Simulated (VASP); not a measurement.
Wanted: the native input for a VASP 6.6.1 run.

| Item | Value |
| --- | --- |
| Task | single point |
| Functional | r2SCAN |
| Potentials or basis | VASP PAW PBE potentials, release 64 (Al) |
| Cutoff | 550 eV |
| k mesh | 18 × 18 × 18 |
| Occupations | gaussian, width 0.1 eV |
| Spin | no spin polarisation |
| Dipole correction | no |
| Further INCAR settings | ALGO = Normal; EDIFF = 1e-06; NBANDS = 8 |

The system is Al.

```
Al
1.0
     0.00000   -1.99600   -1.99600
     1.99600    0.00000   -1.99600
     1.99600   -1.99600    0.00000
Al
1
Cartesian
  0.0000 0.0000 0.0000
```

These files were run (other wordings do the same):

POSCAR

```
Al
1.0
    0.0000000000     -1.9960023124     -1.9960023124
    1.9960023124      0.0000000000     -1.9960023124
    1.9960023124     -1.9960023124      0.0000000000
Al
1
Direct
    0.0000000000      0.0000000000      0.0000000000
```

INCAR.step1

```
SYSTEM = Al
PREC = Accurate ; ENCUT = 550
ISMEAR = 0 ; SIGMA = 0.1
LREAL = .False. ; LASPH = .True.
NELM = 120 ; NBANDS = 8
GGA = PE ; ALGO = Normal
EDIFF = 1E-5 ; LWAVE = .True.
LCHARG = .False. ; GGA_COMPAT = .False.
```

INCAR.step2

```
SYSTEM = Al
PREC = Accurate ; ENCUT = 550
EDIFF = 1E-6 ; ISMEAR = 0
SIGMA = 0.1 ; LREAL = .False.
LASPH = .True. ; NELM = 120
ALGO = Normal ; ISIF = 2
LWAVE = .False. ; LCHARG = .False.
METAGGA = R2SCAN ; LMIXTAU = .True.
NBANDS = 8 ; ISTART = 1
GGA_COMPAT = .False.
```

KPOINTS

```
Automatic mesh
0
Gamma
  18 18 18
  0 0 0
```

Potentials or basis: VASP PAW PBE potentials, release 64 (Al).

Launch:

```bash
$ cat potpaw_PBE.64/Al/POTCAR > POTCAR
$ cp INCAR.step1 INCAR
$ mpirun -np 1 vasp_std > vasp.out
$ cp INCAR.step2 INCAR
$ mpirun -np 1 vasp_std > vasp.out
```

It gave:

The pressure is -0.3 GPa. The band gap on the k mesh is zero (an odd number of electrons rules out a gap without spin polarisation).

Caveat: the PAW data sets were made with another functional, which shifts forces and pressure a little.

Run time: 62 s on 1 thread of Intel(R) Xeon(R) Processor (Emerald Rapids), with other jobs on the host, peak memory 0.15 GiB.
